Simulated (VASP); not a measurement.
# BN in VASP: notebook

The runs below take BN through single point, with PBEsol.

Everything below comes from runs of VASP 6.6.1. Logs are shortened: lines on timing, memory, paths and dates and some standing lists are left out, and cuts for length are marked.

### Step 1. The cell of the first run

The cell holds a slab with vacuum, 24 atoms: a = 2.504 Å, b = 7.452 Å, c = 27.088 Å, α = 90.00°, β = 90.00°, γ = 99.67°.

### Step 2. Single point, PBEsol

Input file INCAR:

```
SYSTEM = BN
  PREC = Accurate
  ENCUT = 520
  EDIFF = 1E-6
  ISMEAR = 0
  SIGMA = 0.05
  LREAL = Auto
  LASPH = .True.
  NELM = 100
  ALGO = Normal
  ISIF = 2
  LWAVE = .False.
  LCHARG = .True.
  LDIPOL = .True.
  IDIPOL = 3
  DIPOL = 0.5 0.5 0.500
  GGA = PS
  LELF = .True.
  LVHAR = .True.
  LVACPOTAV = .True.
  NBANDS = 66
  ISYM = 0
```

Input file KPOINTS:

```
regular mesh
0
Gamma
  11 4 1
  0 0 0
```

Input file POSCAR:

```
BN
1.0
    2.5043488586      0.0000000000      0.0000000000
   -1.2521744293      7.3465324432      0.0000000000
    0.0000000000      0.0000000000     27.0876275071
N B
12 12
Direct
    0.1722082852      0.3444165704      0.2768791766
    0.4585223507      0.9170447014      0.3406279833
    0.7157851638      0.4315703276      0.3533777446
    0.0020992294      0.0041984587      0.4171265513
    0.2593620425      0.5187240849      0.4298763126
    0.5456761080      0.0913522160      0.4936251193
    0.8029389211      0.6058778422      0.5063748807
    0.0892529866      0.1785059732      0.5701236874
    0.3465157997      0.6930315995      0.5828734487
    0.6328298653      0.2656597305      0.6466222554
    0.8900926784      0.7801853567      0.6593720167
    0.1764067439      0.3528134878      0.7231208234
    0.6867339114      0.3734678228      0.3023786993
    0.9439967245      0.8879934490      0.3151284606
    0.2303107900      0.4606215801      0.3788772673
    0.4875736031      0.9751472063      0.3916270286
    0.7738876687      0.5477753373      0.4553758353
    0.0311504818      0.0623009636      0.4681255967
    0.3174645473      0.6349290946      0.5318744033
    0.5747273604      0.1494547208      0.5446241647
    0.8610414259      0.7220828519      0.6083729714
    0.1183042390      0.2366084781      0.6211227327
    0.4046183046      0.8092366092      0.6848715394
    0.6618811177      0.3237622354      0.6976213007
```

Potentials or basis: VASP PAW PBE potentials, release 64 (N, B).

The run is started by

```console
$ cat potpaw_PBE.64/N/POTCAR potpaw_PBE.64/B/POTCAR > POTCAR
$ mpirun -np 1 vasp_std > vasp.out
```

OUTCAR:

```text
SYSTEM = BN
   PREC = Accurate
   ENCUT = 520
   EDIFF = 1E-6
   ISMEAR = 0
   LREAL = Auto
   LASPH = .True.
   NELM = 100
   ISIF = 2
   GGA = PS
   ISYM = 0

 ion  position               nearest neighbor table
   1  0.172  0.344  0.277-  13 1.45  13 1.45
   2  0.459  0.917  0.341-  16 1.45  14 1.45  14 1.45
   3  0.716  0.432  0.353-  13 1.45  15 1.45  15 1.45
   4  0.002  0.004  0.417-  16 1.45  16 1.45  18 1.45
   5  0.259  0.519  0.430-  15 1.45  17 1.45  17 1.45
   6  0.546  0.091  0.494-  18 1.45  18 1.45  20 1.45
   7  0.803  0.606  0.506-  19 1.45  19 1.45  17 1.45
   8  0.089  0.179  0.570-  22 1.45  20 1.45  20 1.45
   9  0.347  0.693  0.583-  21 1.45  21 1.45  19 1.45
  10  0.633  0.266  0.647-  24 1.45  22 1.45  22 1.45
  11  0.890  0.780  0.659-  21 1.45  23 1.45  23 1.45
  12  0.176  0.353  0.723-  24 1.45  24 1.45
  13  0.687  0.373  0.302-   3 1.45   1 1.45   1 1.45
  14  0.944  0.888  0.315-   2 1.45   2 1.45
  15  0.230  0.461  0.379-   5 1.45   3 1.45   3 1.45
  16  0.488  0.975  0.392-   2 1.45   4 1.45   4 1.45
  17  0.774  0.548  0.455-   5 1.45   5 1.45   7 1.45
  18  0.031  0.062  0.468-   6 1.45   6 1.45   4 1.45
  19  0.317  0.635  0.532-   7 1.45   7 1.45   9 1.45
  20  0.575  0.149  0.545-   8 1.45   8 1.45   6 1.45
  21  0.861  0.722  0.608-  11 1.45   9 1.45   9 1.45
  22  0.118  0.237  0.621-   8 1.45  10 1.45  10 1.45
  23  0.405  0.809  0.685-  11 1.45  11 1.45
  24  0.662  0.324  0.698-  10 1.45  12 1.45  12 1.45

IMPORTANT INFORMATION: All symmetrisations will be switched off!
NOSYMM: (Re-)initialisation of all symmetry stuff for point group C_1.

----------------------------------------------------------------------------------------

                                     Primitive cell

  volume of cell :     498.3658

  direct lattice vectors                    reciprocal lattice vectors
     2.504348859  0.000000000  0.000000000     0.399305391  0.068059320  0.000000000
    -1.252174429  7.346532443  0.000000000     0.000000000  0.136118639  0.000000000
     0.000000000  0.000000000 27.087627507     0.000000000  0.000000000  0.036917224

  length of vectors
     2.504348859  7.452481449 27.087627507     0.405064027  0.136118639  0.036917224

  position of ions in fractional coordinates (direct lattice)
     0.172208285  0.344416570  0.276879177
     0.458522351  0.917044701  0.340627983
     0.715785164  0.431570328  0.353377745
     0.002099229  0.004198459  0.417126551
     0.259362043  0.518724085  0.429876313
     0.545676108  0.091352216  0.493625119
[... 16 lines left out ...]
     0.404618305  0.809236609  0.684871539
     0.661881118  0.323762235  0.697621301

  ion indices of the primitive-cell ions
   primitive index   ion index
                 1           1
                 2           2
                 3           3
                 4           4
                 5           5
                 6           6
[... 16 lines left out ...]
                23          23
                24          24

----------------------------------------------------------------------------------------

 KPOINTS: regular mesh

Automatic generation of k-mesh.
 Grid dimensions read from file:
 generate k-points for:   11    4    1

 Generating k-lattice:

  Cartesian coordinates                     Fractional coordinates (reciprocal lattice)
     0.036300490  0.006187211  0.000000000     0.090909091  0.000000000  0.000000000
     0.000000000  0.034029660  0.000000000     0.000000000  0.250000000  0.000000000
     0.000000000  0.000000000  0.036917224     0.000000000  0.000000000  1.000000000

  Length of vectors
     0.036824002  0.034029660  0.036917224

  Shift w.r.t. Gamma in fractional coordinates (k-lattice)
     0.000000000  0.000000000  0.000000000

 -----------------------------------------------------------------------------
|                                                                             |
|           W    W    AA    RRRRR   N    N  II  N    N   GGGG   !!!           |
|           W    W   A  A   R    R  NN   N  II  NN   N  G    G  !!!           |
|           W    W  A    A  R    R  N N  N  II  N N  N  G       !!!           |
|           W WW W  AAAAAA  RRRRR   N  N N  II  N  N N  G  GGG   !            |
|           WW  WW  A    A  R   R   N   NN  II  N   NN  G    G                |
|           W    W  A    A  R    R  N    N  II  N    N   GGGG   !!!           |
|                                                                             |
|     Your reciprocal lattice and k-lattice belong to different lattice       |
|     classes:                                                                |
|                                                                             |
|        The reciprocal lattice is base centered orthorhombic,                |
|        whereas your k-lattice is simple monoclinic.                         |
[... 35 lines left out ...]
   ICHARG =      2    charge: 1-file 2-atom 10-const
   ISPIN  =      1    spin polarized calculation?
   LNONCOLLINEAR =      F non collinear calculations
   LSORBIT =      F    spin-orbit coupling
   LASPH  =      T    aspherical Exc in radial PAW
   ENCUT  =  520.0 eV  38.22 Ry    6.18 a.u.   4.66 13.86 50.37*2*pi/ulx,y,z
   NELM   =    100;   NELMIN=  2; NELMDL= -5     # of ELM steps
   EDIFF  = 0.1E-05   stopping-criterion for ELM
   LREAL  =      T    real-space projection
   EDIFFG = 0.1E-04   stopping-criterion for IOM
   NSW    =      0    number of steps for IOM
   IBRION =     -1    ionic relax: 0-MD 1-quasi-New 2-CG
   NFREE  =      0    steps in history (QN), initial steepest desc. (CG)
   ISIF   =      2    stress and relaxation
   ISYM   =      0    0-nonsym 1-usesym 2-fastsym
   POTIM  = 0.5000    time-step for ionic-motion
   TEBEG  =    0.0;   TEEND  =   0.0 temperature during run
   PSTRESS=    0.0 pullay stress
   NELECT =      96.0000    total number of electrons
   NUPDOWN=      -1.0000    fix difference up-down
   EMIN   =  10.00;   EMAX   =-10.00  energy-range for DOS
   EFERMI =   0.00;   METHOD = LEGACY
   ISMEAR =     0;   SIGMA  =   0.05  broadening in eV -4-tet -1-fermi 0-gaus
   EFERMI_NEDOS =   21; number of points for ismear=-14 and -15
   IALGO  =     38    algorithm
   IMIX   =      4    mixing-type and parameters
     AMIX     =   0.40;   BMIX     =  1.00
     AMIX_MAG =   1.60;   BMIX_MAG =  1.00
  volume/ion in A,a.u.               =      20.77       140.13
  Fermi-wavevector in a.u.,A,eV,Ry     =   0.945473  1.786685 12.162512  0.893919
  Thomas-Fermi vector in A             =   2.073378
   LORBIT       =      0    0 simple, 1 ext, 2 COOP (PROOUT), +10 PAW based schemes
   GGA     = PS    functional components
   LHFCALC =     F    Hartree Fock is set to
   AEXX    =    0.0000 exact exchange contribution
   IVDW    =     0    specifies the selected vdW correction
   LEPSILON=     F    determine dielectric tensor
   LRPA    =     F    only Hartree local field effects (RPA)
 non-spin polarized calculation
 Gauss-broadening in eV      SIGMA  =   0.05
  energy-cutoff  :      520.00
  volume of cell :      498.37
 maximum number of plane-waves:     13488
   NGX =  9   NGY = 27   NGZ =101

 dipolmoment           0.000000      0.000000      0.000237 electrons x Angstroem

 number of electron      96.0000000 magnetization

 dipolmoment           0.000000      0.000000     -0.000044 electrons x Angstroem

 Free energy of the ion-electron system (eV)
  ---------------------------------------------------
  ext. energy  EPLUGINS =         0.00000000
  ---------------------------------------------------
  free energy    TOTEN  =      -205.95881669 eV

  energy without entropy =     -205.93955712  energy(sigma->0) =     -205.94918691

 E-fermi :  -2.3111     XC(G=0):  -5.1648

 val. band max:       -2.3153604971   @ k =  -0.1818   0.2500   0.0000
 cond. band min:      -2.3063416293   @ k =  -0.1818   0.2500   0.0000
 fundamental gap:      0.0090188678
 Fermi energy:        -2.3111347447

 k-point     1 :       0.0000    0.0000    0.0000
  band No.  band energies     occupation
      1     -21.7680      2.00000
      2     -21.7080      2.00000
      3     -21.0921      2.00000
      4     -21.0417      2.00000
      5     -20.3934      2.00000
      6     -20.3878      2.00000
[... 1438 lines left out ...]
     59       1.9533      0.00000
     60       2.1966      0.00000
 [bands above 60 left out]

------------------------ aborting loop because EDIFF is reached ----------------------------------------

  FORCE on cell =-STRESS in cart. coord.  units (eV):
  Direction    XX          YY          ZZ          XY          YZ          ZX
  --------------------------------------------------------------------------------------
  -------------------------------------------------------------------------------------
  Total       -8.2037620     -1.4261460      3.7152800      0.0010194      1.7984501      0.0017414
  in kB      -26.3739659     -4.5848632     11.9441138      0.0032773      5.7817697      0.0055983
  external PRESSURE =      -6.3382384 kB  Pullay stress =       0.0000000 kB

 VOLUME and BASIS-vectors are now :
 -----------------------------------------------------------------------------
  energy-cutoff  :      520.00
  volume of cell :      498.37
      direct lattice vectors                 reciprocal lattice vectors
     2.504348859  0.000000000  0.000000000     0.399305391  0.068059320  0.000000000
    -1.252174429  7.346532443  0.000000000     0.000000000  0.136118639  0.000000000
     0.000000000  0.000000000 27.087627507     0.000000000  0.000000000  0.036917224

 POSITION                                       TOTAL-FORCE (eV/Angst)
 -----------------------------------------------------------------------------------
      0.00000      2.53027      7.50000         0.000289      0.152419      1.508518
      0.00000      6.73710      9.22680         0.000115     -0.581504     -1.476657
      1.25217      3.17055      9.57216        -0.000035      0.559257      1.582992
      0.00000      0.03084     11.29897        -0.000037     -0.205111     -0.532748
      0.00000      3.81082     11.64433        -0.000308      0.180589      0.487578
      1.25217      0.67112     13.37113         0.000246     -0.130017     -0.335368
[... 16 lines left out ...]
      0.00000      5.94508     18.55155         0.001021     -0.458759     -0.655776
      1.25217      2.37853     18.89691         0.000796      0.760966      2.797690
 -----------------------------------------------------------------------------------
    total drift:                               -0.000650      0.000316     -0.001129

  FREE ENERGIE OF THE ION-ELECTRON SYSTEM (eV)
  ---------------------------------------------------
  free  energy   TOTEN  =      -205.9588166907 eV

  energy  without entropy=     -205.9395571196  energy(sigma->0) =     -205.94918691

 vacuum level on the upper side and lower side of the slab         4.814         4.814
```

Run time: 50 min. Hardware: 1 thread of Intel Xeon Platinum 8488C (Sapphire Rapids), shared host; peak memory 0.82 GiB.

What came out:

| Quantity | Value |
| --- | --- |
| Free energy | -205.9588 eV |
| Largest force | 2.899 eV/Å |
| Band gap on the k mesh | zero (bands 48 and 49 overlap by 0.24 eV) |

Forces in eV/Å, atoms in the order of the input:
```
N    0.000  0.152  1.509
N    0.000 -0.582 -1.477
N    0.000  0.559  1.583
N    0.000 -0.205 -0.533
N    0.000  0.181  0.488
N    0.000 -0.130 -0.335
N    0.000  0.130  0.335
N    0.000 -0.180 -0.487
N    0.000  0.205  0.533
N    0.000 -0.559 -1.583
N    0.000  0.582  1.477
N    0.000 -0.153 -1.509
B   -0.002 -0.761 -2.797
B   -0.002  0.459  0.655
B   -0.001 -0.203 -0.607
B   -0.001  0.368  1.047
B    0.001 -0.117 -0.288
B   -0.001  0.135  0.336
B    0.002 -0.135 -0.336
B    0.000  0.117  0.288
B    0.001 -0.368 -1.047
B    0.002  0.203  0.607
B    0.001 -0.459 -0.656
B    0.001  0.761  2.798
```

Levels at points of the mesh, in eV from the Fermi level:
```csv
k point,band 45,band 46,band 47,band 48,band 49,band 50,band 51,band 52
"(0.00, 0.00, 0.00)",-1.79,-1.79,-0.27,-0.25,-0.06,-0.03,3.12,3.20
"(0.00, 0.50, 0.00)",-1.79,-1.75,-0.21,-0.18,-0.02,0.01,2.79,3.42
```

Caveat: the PAW data sets were made with another functional, which shifts forces and pressure a little.

### Step 3. Single point, PBEsol

Input file INCAR:

```
PREC     = Accurate       # precision mode
ENCUT    = 520            # plane-wave cutoff, eV
EDIFF    = 1E-6           # SCF threshold, eV
ISMEAR   = 0              # smearing method
SIGMA    = 0.05           # smearing width, eV
LREAL    = Auto         
LASPH    = T              # aspherical terms in the spheres
NELM     = 60             # most SCF steps
ALGO     = Normal         # electronic algorithm
ISIF     = 2              # what is computed and relaxed
LWAVE    = F              # write WAVECAR
LCHARG   = T              # write CHGCAR
LDIPOL   = T            
IDIPOL   = 3            
DIPOL    = 0.5 0.5 0.500
GGA      = PS             # functional
LELF     = T              # ELF
LVHAR    = T            
LVACPOTAV= T            
NBANDS   = 66             # bands
ISYM     = 0
```

Input file KPOINTS:

```
regular mesh
0
Gamma
  11 4 1
```

Input file POSCAR:

```
BN
1.0
    2.5043488586      0.0000000000      0.0000000000
   -1.2521744293      7.3465324432      0.0000000000
    0.0000000000      0.0000000000     27.0876275071
B N
12 12
Direct
    0.4004198459      0.8008396917      0.2768791766
    0.6867339114      0.3734678228      0.3406279833
    0.9439967245      0.8879934490      0.3533777446
    0.2303107900      0.4606215801      0.4171265513
    0.4875736031      0.9751472063      0.4298763126
    0.7738876687      0.5477753373      0.4936251193
    0.0311504818      0.0623009636      0.5063748807
    0.3174645473      0.6349290946      0.5701236874
    0.5747273604      0.1494547208      0.5828734487
    0.8610414259      0.7220828519      0.6466222554
    0.1183042390      0.2366084781      0.6593720167
    0.4046183046      0.8092366092      0.7231208234
    0.9149454721      0.8298909442      0.3023786993
    0.1722082852      0.3444165704      0.3151284606
    0.4585223507      0.9170447014      0.3788772673
    0.7157851638      0.4315703276      0.3916270286
    0.0020992294      0.0041984587      0.4553758353
    0.2593620425      0.5187240849      0.4681255967
    0.5456761080      0.0913522160      0.5318744033
    0.8029389211      0.6058778422      0.5446241647
    0.0892529866      0.1785059732      0.6083729714
    0.3465157997      0.6930315995      0.6211227327
    0.6328298653      0.2656597305      0.6848715394
    0.8900926784      0.7801853567      0.6976213007
```

Potentials or basis: VASP PAW PBE potentials, release 64 (B, N).

The run is started by

```console
$ cat potpaw_PBE.64/B/POTCAR potpaw_PBE.64/N/POTCAR > POTCAR
$ mpirun -np 1 vasp_std > vasp.out
```

It took 59 min on 1 thread of Intel Xeon Platinum 8488C (Sapphire Rapids), shared host; peak memory 0.82 GiB.

Results (log left out):

* Free energy: -206.1914 eV
* Largest force: 2.469 eV/Å
* Band gap on the k mesh: zero (bands 48 and 49 overlap by 0.24 eV)

Forces in eV/Å, atoms in the order of the input:
```
B   -0.001  0.113  1.256
B   -0.001 -0.688 -2.371
B   -0.002  0.556  1.300
B   -0.001 -0.172 -0.403
B   -0.002  0.154  0.395
B    0.001 -0.095 -0.239
B   -0.001  0.096  0.240
B    0.002 -0.154 -0.394
B    0.000  0.171  0.402
B    0.001 -0.555 -1.300
B    0.001  0.689  2.371
B    0.001 -0.112 -1.256
N    0.000 -0.551 -2.054
N    0.001  0.461  1.123
N    0.000 -0.304 -0.696
N    0.000  0.404  1.338
N    0.000 -0.130 -0.334
N    0.000  0.139  0.354
N    0.000 -0.139 -0.354
N    0.000  0.129  0.334
N    0.000 -0.404 -1.338
N    0.000  0.303  0.695
N    0.000 -0.461 -1.124
N    0.000  0.550  2.053
```

Levels at points of the mesh, in eV from the Fermi level:
```csv
k point,band 46,band 47,band 48,band 49,band 50,band 51
"(0.00, 0.00, 0.00)",-1.68,-0.29,-0.25,-0.01,0.03,3.44
"(0.00, 0.50, 0.00)",-1.43,-0.20,-0.17,-0.07,-0.04,3.27
```

Caveat: the PAW data sets were made with another functional, which shifts forces and pressure a little.

### Step 4. Single point, PBEsol

Input file INCAR:

```
SYSTEM = BN
  PREC = Accurate
  ENCUT = 520
  EDIFF = 1E-6
  ISMEAR = 0
  SIGMA = 0.05
  LREAL = Auto
  LASPH = .True.
  NELM = 100
  ALGO = Fast
  ISIF = 2
  LWAVE = .False.
  LCHARG = .True.
  LDIPOL = .True.
  IDIPOL = 3
  DIPOL = 0.5 0.5 0.500
  GGA = PS
  LELF = .True.
  LVHAR = .True.
  LVACPOTAV = .True.
  NBANDS = 66
  ISYM = 0
```

Input file KPOINTS:

```
regular mesh
0
Gamma
  11 4 1
  0 0 0
```

Input file POSCAR:

```
BN
1.0
    2.5043488586      0.0000000000      0.0000000000
   -1.2521744293      7.3465324432      0.0000000000
    0.0000000000      0.0000000000     27.0876275071
N B
12 12
Direct
    0.1722082852      0.3444165704      0.2768791766
    0.4585223507      0.9170447014      0.3406279833
    0.7157851638      0.4315703276      0.3533777446
    0.0020992294      0.0041984587      0.4171265513
    0.2593620425      0.5187240849      0.4298763126
    0.5456761080      0.0913522160      0.4936251193
    0.8029389211      0.6058778422      0.5063748807
    0.0892529866      0.1785059732      0.5701236874
    0.3465157997      0.6930315995      0.5828734487
    0.6328298653      0.2656597305      0.6466222554
    0.8900926784      0.7801853567      0.6593720167
    0.1764067439      0.3528134878      0.7231208234
    0.6867339114      0.3734678228      0.3023786993
    0.9439967245      0.8879934490      0.3151284606
    0.2303107900      0.4606215801      0.3788772673
    0.4875736031      0.9751472063      0.3916270286
    0.7738876687      0.5477753373      0.4553758353
    0.0311504818      0.0623009636      0.4681255967
    0.3174645473      0.6349290946      0.5318744033
    0.5747273604      0.1494547208      0.5446241647
    0.8610414259      0.7220828519      0.6083729714
    0.1183042390      0.2366084781      0.6211227327
    0.4046183046      0.8092366092      0.6848715394
    0.6618811177      0.3237622354      0.6976213007
```

Potentials or basis: VASP PAW PBE potentials, release 64 (N, B).

The run is started by

```console
$ cat potpaw_PBE.64/N/POTCAR potpaw_PBE.64/B/POTCAR > POTCAR
$ mpirun -np 1 vasp_std > vasp.out
```

Wall time 52 min (1 thread of Oxide Virtual Turin-like, shared host); peak memory 0.75 GiB.

It converged, with:

| Quantity | Value |
| --- | --- |
| Free energy | -205.9588 eV |
| Largest force | 2.899 eV/Å |
| Band gap on the k mesh | zero (bands 48 and 49 overlap by 0.24 eV) |

Forces in eV/Å, atoms in the order of the input:
```
N    0.000  0.152  1.509
N    0.000 -0.582 -1.478
N    0.000  0.559  1.583
N    0.000 -0.205 -0.533
N    0.000  0.181  0.488
N    0.000 -0.130 -0.335
N    0.000  0.130  0.335
N    0.000 -0.180 -0.487
N    0.000  0.205  0.532
N    0.000 -0.559 -1.583
N    0.000  0.582  1.477
N    0.000 -0.153 -1.509
B   -0.002 -0.761 -2.797
B   -0.002  0.460  0.657
B   -0.001 -0.203 -0.607
B   -0.001  0.368  1.048
B    0.001 -0.117 -0.288
B   -0.001  0.135  0.336
B    0.002 -0.135 -0.336
B    0.000  0.117  0.288
B    0.001 -0.368 -1.048
B    0.002  0.203  0.608
B    0.001 -0.459 -0.656
B    0.001  0.761  2.797
```

Levels at points of the mesh, in eV from the Fermi level:
| k point | band 44 | band 45 | band 46 | band 47 | band 48 | band 49 | band 50 | band 51 | band 52 | band 53 |
| --- | --- | --- | --- | --- | --- | --- | --- | --- | --- | --- |
| (0.00, 0.00, 0.00) | -1.90 | -1.79 | -1.79 | -0.27 | -0.25 | -0.06 | -0.03 | 3.12 | 3.20 | 3.50 |
| (0.00, 0.50, 0.00) | -1.79 | -1.79 | -1.75 | -0.21 | -0.18 | -0.02 | 0.01 | 2.79 | 3.42 | 4.62 |

Caveat: the PAW data sets were made with another functional, which shifts forces and pressure a little.
